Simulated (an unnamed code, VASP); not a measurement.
# Two plane-wave programs on TaN

INCAR

```
ALGO     = Normal         # electronic algorithm
EDIFF    = 1E-6           # SCF threshold, eV
ENCUT    = 700            # plane-wave cutoff, eV
GGA      = PE             # functional
GGA_COMPAT= F            
ISIF     = 2              # what is computed and relaxed
ISMEAR   = 0              # smearing method
LASPH    = T              # aspherical terms in the spheres
LCHARG   = F              # write CHGCAR
LREAL    = F              # projectors in reciprocal space
LWAVE    = F              # write WAVECAR
NBANDS   = 26             # bands
NELM     = 120            # most SCF steps
PREC     = Accurate       # precision mode
SIGMA    = 0.15           # smearing width, eV
```

The input KPOINTS:

```
k-points
0
Gamma
  14 14 10
```

File POSCAR:

```
TaN
1.0
    0.0000000000     -2.2081122572     -2.2081122572
    0.0000000000      2.2081122572     -2.2081122572
    4.4162245144      0.0000000000      0.0000000000
Ta N
2 2
Direct
    0.4635776912      0.5364223088      0.0068436534
    0.0364223088     -0.0364223088      0.4931563466
    0.5406002909      0.4593997091      0.5154656992
   -0.0406002909      0.0406002909     -0.0154656992
```

Input for the unnamed code:

```yaml
crystal:
  lattice:
    - [0.0, -2.2081122572, -2.2081122572]
    - [0.0, 2.2081122572, -2.2081122572]
    - [4.4162245144, 0.0, 0.0]
  atoms:
    - { symbol: Ta, position: [0.4635776912, 0.5364223088, 0.0068436534] }
    - { symbol: Ta, position: [0.0364223088, -0.0364223088, 0.4931563466] }
    - { symbol: "N", position: [0.5406002909, 0.4593997091, 0.5154656992] }
    - { symbol: "N", position: [-0.0406002909, 0.0406002909, -0.0154656992] }
basis:
  ecutwfc: 520.0
kpoints:
  mp_grid: { grid: [14, 14, 10] }
hamiltonian:
  xc: pbe
  pseudopotentials: { kind: paw, paw: { folder: soft_1 } }
scf:
  occupations: { method: gaussian, width: 0.15 }
output:
  forces: true
  stress: true
  eigenvalues: true
```

Change from the starting cell: mode 1 frozen in at +0.068 Å and mode 2 at +0.179 Å (largest displacements).

Alike in both runs: task single point; functional PBE; k mesh 14 × 14 × 10; occupations gaussian, width 0.15 eV; no spin polarisation.

|  | VASP | unnamed code |
| --- | --- | --- |
| version | VASP 6.6.1 | unnamed code |
| potentials or method | VASP PAW PBE potentials, release 64 (Ta_sv_GW, N) | scalar-relativistic, plane waves, PAW |
| plane-wave cutoff (eV) | 700 | 520 |
| valence electrons in the cell | 36 | 36 |

|  | VASP | unnamed code | unnamed code less VASP |
| --- | --- | --- | --- |
| gap on the k mesh at the Fermi level (eV) | none | none | - |
| pressure (GPa) | 0.4 | 0.4 | -0.10 |
| traceless stress, the component that is largest in VASP (GPa) | 7.91 | 7.88 | -0.024 |
| rms of the force components (eV/Å) | 0.393 | 0.392 | -0.0007 |

Atom by atom the forces differ by 0.005 eV/Å (rms over components). A gap of «none» marks a metal or a gap that the smearing closes.

Neither program's run includes spin-orbit coupling.

How long it took:

|  | unnamed code | VASP |
| --- | --- | --- |
| wall time | 29 s | not given |
| run on | 2 threads | 1 core |
| processor | Arm Neoverse N1 | Intel Xeon Platinum 8559C (Emerald Rapids) |
| launch command | `dft run input.yaml --threads 2 --pin off --max-ram 4096MiB --backend cpu --events-out ev --progress --plain --runs-dir out` | `mpirun -np 1 vasp_std > vasp.out` |

Each time is that of a single run on a host shared with other jobs, which can slow it. A run may also have computed things that aren't shown. The unnamed code was a development build. These times show the scale of the cost.
